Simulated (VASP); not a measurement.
# NaAl5O2 (P-3m1) in VASP: notebook, part 2 of 2

VASP 6.6.1. Earlier steps stand in the parts before.

### 3 Single point, PBE, collinear spin, ferromagnetic start

Input file INCAR:

```
SYSTEM = NaAl5O2
  ALGO = Normal
  EDIFF = 1E-6
  ENCUT = 520
  GGA = PE
  ISIF = 2
  ISMEAR = 0
  ISPIN = 2
  LASPH = .TRUE.
  LCHARG = .TRUE.
  LELF = .TRUE.
  LORBIT = 11
  LREAL = Auto
  LVHAR = .TRUE.
  LWAVE = .FALSE.
  MAGMOM = 0 0 0 0 0 0 0 0 0 0 0 0 1 1 1 1
  NBANDS = 52
  NELM = 150
  PREC = Accurate
  SIGMA = 0.1
```

Input file KPOINTS:

```
k-points
0
G
  6 6 1
  0 0 0
```

Input file POSCAR:

```
NaAl5O2
1.0
    2.8932774258      0.0000000000      0.0000000000
   -1.4466387129      2.5056517509      0.0000000000
    0.0000000000      0.0000000000     29.2818223223
Na Al O
2 10 4
Direct
    0.6666666667      0.3333333333      0.0914455812
    0.3333333333      0.6666666667      0.9085544188
    0.3333333333      0.6666666667      0.1850721868
    0.0000000000      0.0000000000      0.0000000000
    0.6666666667      0.3333333333      0.8149278132
    0.0000000000      0.0000000000      0.2621393761
    0.0000000000      0.0000000000      0.7378606239
    0.6666666667      0.3333333333      0.5798323455
    0.0000000000      0.0000000000      0.5000000000
    0.3333333333      0.6666666667      0.4201676545
    0.6666666667      0.3333333333      0.3413671943
    0.3333333333      0.6666666667      0.6586328057
    0.0000000000      0.0000000000      0.1490282192
    0.3333333333      0.6666666667      0.0345884575
    0.6666666667      0.3333333333      0.9654115425
    0.0000000000      0.0000000000      0.8509717808
```

Potentials or basis: VASP PAW PBE potentials, release 64 (Na_pv, Al, O).

Command:

```console
cat potpaw_PBE.64/Na_pv/POTCAR potpaw_PBE.64/Al/POTCAR potpaw_PBE.64/O/POTCAR > POTCAR
mpirun -np 1 vasp_std > vasp.out
```

It took 5.9 min on 1 thread of Intel Xeon Platinum 8259CL at 2.50GHz (Skylake/Cascade Lake), shared host; peak memory 0.49 GiB.

The run converged. Its results:

```
Free energy                                           : -78.7711 eV
Pressure                                              : 0.1 GPa
Largest force                                         : 0.046 eV/Å
Band gap on the k mesh                                : zero (filled and empty bands overlap)
Net moment                                            : 0.00 μB per cell
Valence electrons inside the program's atomic spheres : Na 6.08; Al 0.72, 0.69, 0.77, 0.76; O 5.08, 5.12
```

Forces in eV/Å, atoms in the order of the input:
```
Na   0.000  0.000  0.042
Na   0.000  0.000 -0.042
Al   0.000  0.000  0.046
Al   0.000  0.000  0.000
Al   0.000  0.000 -0.046
Al   0.000  0.000 -0.021
Al   0.000  0.000  0.021
Al   0.000  0.000 -0.021
Al   0.000  0.000  0.000
Al   0.000  0.000  0.021
Al   0.000  0.000 -0.036
Al   0.000  0.000  0.036
O    0.000  0.000 -0.017
O    0.000  0.000 -0.019
O    0.000  0.000  0.019
O    0.000  0.000  0.017
```

Stress tensor (GPa, compression positive):
```
 0.28  0.00  0.00
 0.00  0.28  0.00
 0.00  0.00 -0.26
```

Levels at points of the mesh, in eV from the Fermi level:
Spin up:
```
           k point  band 32  band 33  band 34  band 35  band 36  band 37
(0.00, 0.00, 0.00)    -1.65    -0.31     1.07     1.20     2.63     2.97
(0.50, 0.00, 0.00)    -2.83    -2.09    -1.90    -1.07    -0.81     0.09
```
Spin down:
| k point | band 32 | band 33 | band 34 | band 35 | band 36 | band 37 |
| --- | --- | --- | --- | --- | --- | --- |
| (0.00, 0.00, 0.00) | -1.65 | -0.31 | 1.07 | 1.20 | 2.63 | 2.97 |
| (0.50, 0.00, 0.00) | -2.83 | -2.09 | -1.90 | -1.07 | -0.81 | 0.09 |

Caveat: the k points lie up to 0.42 Å⁻¹ apart.

### 4 Single point, PBE, collinear spin, ferromagnetic start

Input file INCAR:

```
PREC = Accurate
ENCUT = 520
EDIFF = 1E-6
ISMEAR = 0
SIGMA = 0.1
LREAL = Auto
LASPH = T
NELM = 150
ALGO = Normal
ISIF = 2
LWAVE = F
LCHARG = F
ISPIN = 2
MAGMOM = 0 0 0 0 0 0 0 0 0 0 0 0 1 1 1 1
LORBIT = 11
GGA = PE
NBANDS = 52
```

Input file KPOINTS:

```
Automatic mesh
0
Gamma
  6 6 1
```

POSCAR is that of step 3.

Potentials or basis: VASP PAW PBE potentials, release 64 (Na_pv, Al, O).

Command:

```console
cat potpaw_PBE.64/Na_pv/POTCAR potpaw_PBE.64/Al/POTCAR potpaw_PBE.64/O/POTCAR > POTCAR
mpirun -np 1 vasp_std > vasp.out
```

OUTCAR:

```text
PREC = Accurate
   ENCUT = 520
   EDIFF = 1E-6
   ISMEAR = 0
   LREAL = Auto
   LASPH = T
   NELM = 150
   ISIF = 2
   ISPIN = 2
   LORBIT = 11
   GGA = PE

 ion  position               nearest neighbor table
   1  0.667  0.333  0.091-  14 2.36  14 2.36  14 2.36  13 2.37  13 2.37  13 2.37
   2  0.333  0.667  0.909-  15 2.36  15 2.36  15 2.36  16 2.37  16 2.37  16 2.37
   3  0.333  0.667  0.185-  13 1.98  13 1.98  13 1.98   6 2.81   6 2.81   6 2.81
   4  0.000  0.000  0.000-  14 1.95  15 1.95  14 1.95  15 1.95  15 1.95  14 1.95
   5  0.667  0.333  0.815-  16 1.98  16 1.98  16 1.98   7 2.81   7 2.81   7 2.81
   6  0.000  0.000  0.262-   3 2.81   3 2.81   3 2.81  11 2.86  11 2.86  11 2.86
[... 8 lines left out ...]
  15  0.667  0.333  0.965-   4 1.95   4 1.95   4 1.95   2 2.36   2 2.36   2 2.36
[... 938 lines left out ...]
      0.00000      0.00000      7.67592         0.000000      0.000000     -0.020504
[... 8 lines left out ...]
      1.44664      0.83522     28.26901         0.000000      0.000000      0.019139
      0.00000      0.00000     24.91800        -0.000000      0.000000      0.017412
 -----------------------------------------------------------------------------------
    total drift:                                0.000000      0.000000      0.000000

  FREE ENERGIE OF THE ION-ELECTRON SYSTEM (eV)
  ---------------------------------------------------
  free  energy   TOTEN  =       -78.7710779597 eV

  energy  without entropy=      -78.7533085734  energy(sigma->0) =      -78.76219327

 total charge

# of ion       s       p       d       tot
------------------------------------------
    1        0.071   6.010   0.000   6.081
    2        0.071   6.010   0.000   6.081
    3        0.365   0.352   0.000   0.717
    4        0.307   0.378   0.000   0.685
    5        0.365   0.352   0.000   0.717
    6        0.442   0.329   0.000   0.770
[... 8 lines left out ...]
   15        1.547   3.568   0.000   5.115
   16        1.561   3.517   0.000   5.077
--------------------------------------------------
tot         10.455  29.569   0.000  40.024

 magnetization (x)

# of ion       s       p       d       tot
------------------------------------------
    1        0.000   0.000   0.000   0.000
    2        0.000   0.000   0.000   0.000
    3       -0.000  -0.000   0.000  -0.000
    4        0.000   0.000   0.000   0.000
    5       -0.000  -0.000   0.000  -0.000
    6       -0.000   0.000   0.000  -0.000
[... 8 lines left out ...]
   15       -0.000  -0.000   0.000  -0.000
   16       -0.000  -0.000   0.000  -0.000
--------------------------------------------------
tot          0.000  -0.000   0.000  -0.000
```

stdout:

```text
POSCAR found type information on POSCAR NaAlO
 POSCAR found :  3 types and      16 ions
 scaLAPACK will be used
 LDA part: xc-table for (Slater+PW92), standard interpolation
 POSCAR, INCAR and KPOINTS ok, starting setup
 FFT: planning ... GRIDC
 FFT: planning ... GRID_SOFT
 FFT: planning ... GRID
 WAVECAR not read
 entering main loop
```

It took 5.9 min on 1 thread of Intel Xeon Platinum 8259CL at 2.50GHz (Skylake/Cascade Lake), shared host; peak memory 0.49 GiB.

What came out:

```yaml
Free_energy: -78.7711 eV
Pressure: 0.1 GPa
Largest_force: 0.046 eV/Å
Band_gap_on_the_k_mesh: zero (filled and empty bands overlap)
Net_moment: 0.00 μB per cell
Valence_electrons_inside_the_program's_atomic_spheres: Na 6.08; Al 0.72, 0.69, 0.77, 0.76; O 5.08, 5.12
```

Forces in eV/Å, atoms in the order of the input:
```
Na   0.000  0.000  0.042
Na   0.000  0.000 -0.042
Al   0.000  0.000  0.046
Al   0.000  0.000  0.000
Al   0.000  0.000 -0.046
Al   0.000  0.000 -0.021
Al   0.000  0.000  0.021
Al   0.000  0.000 -0.021
Al   0.000  0.000  0.000
Al   0.000  0.000  0.021
Al   0.000  0.000 -0.036
Al   0.000  0.000  0.036
O    0.000  0.000 -0.017
O    0.000  0.000 -0.019
O    0.000  0.000  0.019
O    0.000  0.000  0.017
```

Stress tensor (GPa, compression positive):
```
 0.28  0.00  0.00
 0.00  0.28  0.00
 0.00  0.00 -0.26
```

Levels at points of the mesh, in eV from the Fermi level:
Spin up:
| k point | band 30 | band 31 | band 32 | band 33 | band 34 | band 35 | band 36 | band 37 | band 38 | band 39 |
| --- | --- | --- | --- | --- | --- | --- | --- | --- | --- | --- |
| (0.00, 0.00, 0.00) | -4.35 | -3.16 | -1.65 | -0.31 | 1.07 | 1.20 | 2.63 | 2.97 | 3.87 | 4.89 |
| (0.50, 0.00, 0.00) | -3.75 | -3.32 | -2.83 | -2.09 | -1.90 | -1.07 | -0.81 | 0.09 | 0.40 | 1.69 |
Spin down:
| k point | band 31 | band 32 | band 33 | band 34 | band 35 | band 36 | band 37 | band 38 |
| --- | --- | --- | --- | --- | --- | --- | --- | --- |
| (0.00, 0.00, 0.00) | -3.16 | -1.65 | -0.31 | 1.07 | 1.20 | 2.63 | 2.97 | 3.87 |
| (0.50, 0.00, 0.00) | -3.32 | -2.83 | -2.09 | -1.90 | -1.07 | -0.81 | 0.09 | 0.40 |

Caveat: the k points lie up to 0.42 Å⁻¹ apart.
